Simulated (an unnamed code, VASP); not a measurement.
**Two plane-wave programs on SnH2Br2**

File INCAR:

```
PREC = Accurate
ENCUT = 600
EDIFF = 1E-6
ISMEAR = 0
SIGMA = 0.1
LREAL = F
LASPH = T
NELM = 100
ALGO = Normal
ISIF = 3
LWAVE = F
LCHARG = F
GGA = PE
IBRION = 2
NSW = 90
EDIFFG = -0.04
```

The input KPOINTS:

```
regular mesh
0
Gamma
  6 6 6
```

File POSCAR:

```
SnH2Br2
1.0
   -2.2785714300      2.2785714300      5.4486493000
    2.2785714300     -2.2785714300      5.4486493000
    2.2785714300      2.2785714300     -5.4486493000
Sn H Br
1 2 2
Direct
    0.0000000000      0.0000000000      0.0000000000
    0.7500000000      0.2500000000      0.5000000000
    0.2500000000      0.7500000000      0.5000000000
    0.6421839600      0.6421839600      0.0000000000
    0.3578160400      0.3578160400      0.0000000000
```

Input for the unnamed code:

```yaml
crystal:
  lattice:
    - [-2.27857143, 2.27857143, 5.4486493]
    - [2.27857143, -2.27857143, 5.4486493]
    - [2.27857143, 2.27857143, -5.4486493]
  atoms:
    - { symbol: Sn, position: [0.0, 0.0, 0.0] }
    - { symbol: H, position: [0.75, 0.25, 0.5] }
    - { symbol: H, position: [0.25, 0.75, 0.5] }
    - { symbol: Br, position: [0.64218396, 0.64218396, 0.0] }
    - { symbol: Br, position: [0.35781604, 0.35781604, 0.0] }
basis:
  ecutwfc: 420
kpoints:
  mp_grid: { grid: [6, 6, 6] }
hamiltonian:
  xc: pbe
scf:
  occupations: { method: gaussian, width: 0.1 }
  lower_state_search: "off"
output:
  forces: true
  stress: true
  eigenvalues: true
relax:
  adjacent_minimum: "off"
  f_tol: 0.04
  max_steps: 70
  cell: { stress_tol: 0.4 }
```

Change from the starting cell: species swapped into the SrGe2Ru2 type (I4/mmm, No. 139).

Alike in both runs: task relaxation of cell and atoms; functional PBE; k mesh 6 × 6 × 6; occupations gaussian, width 0.1 eV; no spin polarisation.

|  | VASP | unnamed code |
| --- | --- | --- |
| version | VASP 6.6.1 | unnamed code |
| potentials or method | VASP PAW PBE potentials, release 64 (Sn_d, H, Br), cutoff 600 eV | scalar-relativistic, plane waves, PAW |
| valence electrons in the cell | 30 | 30 |

```tsv
	VASP	unnamed code	unnamed code less VASP
gap on the k mesh at the Fermi level, each at its own relaxed structure (eV)	none	none	-
relaxed volume (Å³/atom)	18.87	19.00	+0.134
relaxed length of the cell vector where the two differ most in proportion (Å)	8.352	8.408	+0.0562
```

A gap of «none» marks a metal or a gap that the smearing closes.

Noted on VASP's run: the volume moved by over 15 %.

Run times:

|  | unnamed code | VASP |
| --- | --- | --- |
| wall time | 99 s | not given |
| run on | 1 thread | 1 core |
| processor | Arm Neoverse V1 | Intel Xeon 6975P-C (Granite Rapids) |
| launch command | `dft run input.yaml --threads 1 --pin off --max-ram 2560MiB --backend cpu --events-out ev --progress --plain --runs-dir out` | `mpirun -np 1 vasp_std > vasp.out` |

Each time is that of a single run on a host shared with other jobs, which can slow it. The unnamed code's time covers its whole relaxation, of 20 steps. The unnamed code was a development build.
